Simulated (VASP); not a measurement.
# WSe2 in VASP: single point with PBEsol+D4

Aim: the single point of WSe2 with PBEsol+D4.

Everything below comes from runs of VASP 6.6.1. Logs are shortened: lines on timing, memory, paths and dates and some standing lists are left out, and cuts for length are marked.

### Step 1. The cell of the first run

The cell holds a sheet with vacuum, 3 atoms: a = 3.250 Å, b = 3.250 Å, c = 30.520 Å, α = 90.00°, β = 90.00°, γ = 120.00°.

### Step 2. Single point, PBEsol+D4

Contents of INCAR:

```
PREC     = Accurate       # precision mode
ENCUT    = 400            # plane-wave cutoff, eV
EDIFF    = 1E-6           # SCF threshold, eV
ISMEAR   = 0              # smearing method
SIGMA    = 0.03           # smearing width, eV
LREAL    = F              # projectors in reciprocal space
LASPH    = T              # aspherical terms in the spheres
NELM     = 120            # most SCF steps
ALGO     = Normal         # electronic algorithm
ISIF     = 2              # what is computed and relaxed
LWAVE    = F              # write WAVECAR
LCHARG   = F              # write CHGCAR
LDIPOL   = T            
IDIPOL   = 3            
DIPOL    = 0.5 0.5 0.284
GGA      = PS             # functional
IVDW     = 13             # dispersion correction
NBANDS   = 20             # bands
GGA_COMPAT= F            
NELMDL   = -8
```

Contents of KPOINTS:

```
Automatic mesh
0
Gamma
  12 12 1
```

Contents of POSCAR:

```
WSe2
1.0
    3.2499153455      0.0000000000      0.0000000000
   -1.6249576727      2.8145092493      0.0000000000
    0.0000000000      0.0000000000     30.5199999966
Se W
2 1
Direct
    0.6666666667      0.3333333333      0.2294226078
    0.6666666667      0.3333333333      0.3393847318
    0.3333333333      0.6666666667      0.2844036698
```

Potentials or basis: VASP PAW PBE potentials, release 64 (Se, W_sv).

The run is started by

```sh
> cat potpaw_PBE.64/Se/POTCAR potpaw_PBE.64/W_sv/POTCAR > POTCAR
> mpirun -np 1 vasp_std > vasp.out
```

OUTCAR:

```text
PREC = Accurate
   ENCUT = 400
   EDIFF = 1E-6
   ISMEAR = 0
   LREAL = F
   LASPH = T
   NELM = 120
   ISIF = 2
   GGA = PS
   IVDW = 13
   NELMDL = -8

 ion  position               nearest neighbor table
   1  0.667  0.333  0.229-   3 2.52   3 2.52   3 2.52
   2  0.667  0.333  0.339-   3 2.52   3 2.52   3 2.52
   3  0.333  0.667  0.284-   1 2.52   2 2.52   1 2.52   2 2.52   1 2.52   2 2.52

  LATTYP: Found a hexagonal cell.
 ALAT       =     3.2499153455
 C/A-ratio  =     9.3910138425

  Lattice vectors:

 A1 = (   3.2499153455,   0.0000000000,   0.0000000000)
 A2 = (  -1.6249576727,   2.8145092493,   0.0000000000)
 A3 = (   0.0000000000,   0.0000000000,  30.5199999966)

Analysis of symmetry for initial positions (statically):
=====================================================================
 Subroutine PRICEL returns:
 Original cell was already a primitive cell.

 Routine SETGRP: Setting up the symmetry group for a
 hexagonal supercell.

 Subroutine GETGRP returns: Found 12 space group operations
 (whereof  6 operations were pure point group operations)
 out of a pool of 24 trial point group operations.

The static configuration has the point symmetry C_3v.
 The point group associated with its full space group is D_3h.

Analysis of symmetry for dynamics (positions and initial velocities):
=====================================================================
 Subroutine PRICEL returns:
 Original cell was already a primitive cell.

 Routine SETGRP: Setting up the symmetry group for a
 hexagonal supercell.

 Subroutine GETGRP returns: Found 12 space group operations
 (whereof  6 operations were pure point group operations)
 out of a pool of 24 trial point group operations.

The dynamic configuration has the point symmetry C_3v.
 The point group associated with its full space group is D_3h.

 Subroutine INISYM returns: Found 12 space group operations
 (whereof  6 operations are pure point group operations),
 and found     1 'primitive' translations

----------------------------------------------------------------------------------------

                                     Primitive cell

  volume of cell :     279.1639

  direct lattice vectors                    reciprocal lattice vectors
     3.249915345  0.000000000  0.000000000     0.307700323  0.177650864  0.000000000
    -1.624957673  2.814509249  0.000000000     0.000000000  0.355301728  0.000000000
     0.000000000  0.000000000 30.519999997     0.000000000  0.000000000  0.032765400

  length of vectors
[... 86 lines left out ...]
   POTIM  = 0.5000    time-step for ionic-motion
   TEBEG  =    0.0;   TEEND  =   0.0 temperature during run
   PSTRESS=    0.0 pullay stress
   NELECT =      26.0000    total number of electrons
   NUPDOWN=      -1.0000    fix difference up-down
   EMIN   =  10.00;   EMAX   =-10.00  energy-range for DOS
   EFERMI =   0.00;   METHOD = LEGACY
   ISMEAR =     0;   SIGMA  =   0.03  broadening in eV -4-tet -1-fermi 0-gaus
   EFERMI_NEDOS =   21; number of points for ismear=-14 and -15
   IALGO  =     38    algorithm
   IMIX   =      4    mixing-type and parameters
     AMIX     =   0.40;   BMIX     =  1.00
     AMIX_MAG =   1.60;   BMIX_MAG =  1.00
  volume/ion in A,a.u.               =      93.05       627.96
  Fermi-wavevector in a.u.,A,eV,Ry     =   0.742072  1.402313  7.492337  0.550671
  Thomas-Fermi vector in A             =   1.836864
   LORBIT       =      0    0 simple, 1 ext, 2 COOP (PROOUT), +10 PAW based schemes
   GGA     = PS    functional components
   LHFCALC =     F    Hartree Fock is set to
   AEXX    =    0.0000 exact exchange contribution
   IVDW    =    13    specifies the selected vdW correction
   LEPSILON=     F    determine dielectric tensor
   LRPA    =     F    only Hartree local field effects (RPA)
 non-spin polarized calculation
 Gauss-broadening in eV      SIGMA  =   0.03
  energy-cutoff  :      400.00
  volume of cell :      279.16
 maximum number of plane-waves:      5105
 NGX is ok and might be reduce to    24

 dipolmoment           0.000000      0.000000     -0.000017 electrons x Angstroem

 number of electron      26.0000002 magnetization

 dipolmoment           0.000000      0.000000      0.000004 electrons x Angstroem

 Free energy of the ion-electron system (eV)
  ---------------------------------------------------
  ext. energy  EPLUGINS =         0.00000000
  ---------------------------------------------------
  free energy    TOTEN  =       -23.22937274 eV

  energy without entropy =      -23.22937274  energy(sigma->0) =      -23.22937274

 E-fermi :  -2.5358     XC(G=0):  -2.6842

 val. band max:       -2.7365076415   @ k =   0.3333   0.3333   0.0000
 cond. band min:      -1.0738687591   @ k =   0.1667   0.1667   0.0000
 fundamental gap:      1.6626388825
 Fermi energy:        -2.5357920915

 k-point     1 :       0.0000    0.0000    0.0000
  band No.  band energies     occupation
      1     -76.6562      2.00000
      2     -40.9374      2.00000
      3     -40.7656      2.00000
      4     -40.7656      2.00000
      5     -17.7061      2.00000
      6     -16.4053      2.00000
[... 426 lines left out ...]
     19       3.8584      0.00000
     20       5.9829      0.00000

------------------------ aborting loop because EDIFF is reached ----------------------------------------

 vacuum level on the upper side and lower side of the slab       (xc-potential included)        -0.008        -0.009

  DFT-D4 for vdW energy calculation

  Edisp (eV):   -0.58293

  FORCE on cell =-STRESS in cart. coord.  units (eV):
  Direction    XX          YY          ZZ          XY          YZ          ZX
  --------------------------------------------------------------------------------------
  -------------------------------------------------------------------------------------
  Total       0.12922     0.12922     0.18687     0.00000    -0.00000     0.00000
  in kB       0.74164     0.74164     1.07250     0.00000    -0.00000     0.00000
  external pressure =        0.85 kB  Pullay stress =        0.00 kB

 VOLUME and BASIS-vectors are now :
 -----------------------------------------------------------------------------
  energy-cutoff  :      400.00
  volume of cell :      279.16
      direct lattice vectors                 reciprocal lattice vectors
     3.249915345  0.000000000  0.000000000     0.307700323  0.177650864  0.000000000
    -1.624957673  2.814509249  0.000000000     0.000000000  0.355301728  0.000000000
     0.000000000  0.000000000 30.519999997     0.000000000  0.000000000  0.032765400

 POSITION                                       TOTAL-FORCE (eV/Angst)
 -----------------------------------------------------------------------------------
      1.62496      0.93817      7.00198        -0.000000      0.000000     -0.061246
      1.62496      0.93817     10.35802        -0.000000      0.000000      0.061246
     -0.00000      1.87634      8.68000         0.000000     -0.000000     -0.000000
 -----------------------------------------------------------------------------------
    total drift:                                0.000000     -0.000000      0.000190

  FREE ENERGIE OF THE ION-ELECTRON SYSTEM (eV)
  ---------------------------------------------------
  free  energy   TOTEN  =       -23.8123037557 eV

  energy  without entropy=      -23.8123037557  energy(sigma->0) =      -23.81230376

 vacuum level on the upper side and lower side of the slab         2.372         2.372
```

stdout:

```text
POSCAR found type information on POSCAR SeW
 POSCAR found :  2 types and       3 ions
 scaLAPACK will be used
 -----------------------------------------------------------------------------
|                                                                             |
|                                                                             |
|     You enforced a specific xc type in the INCAR file but a different       |
|     I HOPE YOU KNOW WHAT YOU ARE DOING!                                     |
|                                                                             |
 -----------------------------------------------------------------------------

 LDA part: xc-table for (Slater+PW92), standard interpolation
 POSCAR, INCAR and KPOINTS ok, starting setup
 FFT: planning ... GRIDC
 FFT: planning ... GRID_SOFT
 FFT: planning ... GRID
 WAVECAR not read
 entering main loop
```

Run time: 3.3 min. Hardware: 1 thread of Intel Xeon (Emerald Rapids), shared host; peak memory 0.36 GiB.

Results:

- Free energy: -23.8123 eV
- Largest force: 0.061 eV/Å
- Band gap on the k mesh: 1.66 eV (least direct gap 1.77 eV)
- Dispersion energy per atom: -0.194 eV

Forces on the atoms (eV/Å):
```
Se   0.000  0.000 -0.061
Se   0.000  0.000  0.061
W    0.000  0.000  0.000
```

Caveat: the PAW data sets were made with another functional, which shifts forces and pressure a little; spin-orbit coupling is left out, which moves the levels of the heavy elements.
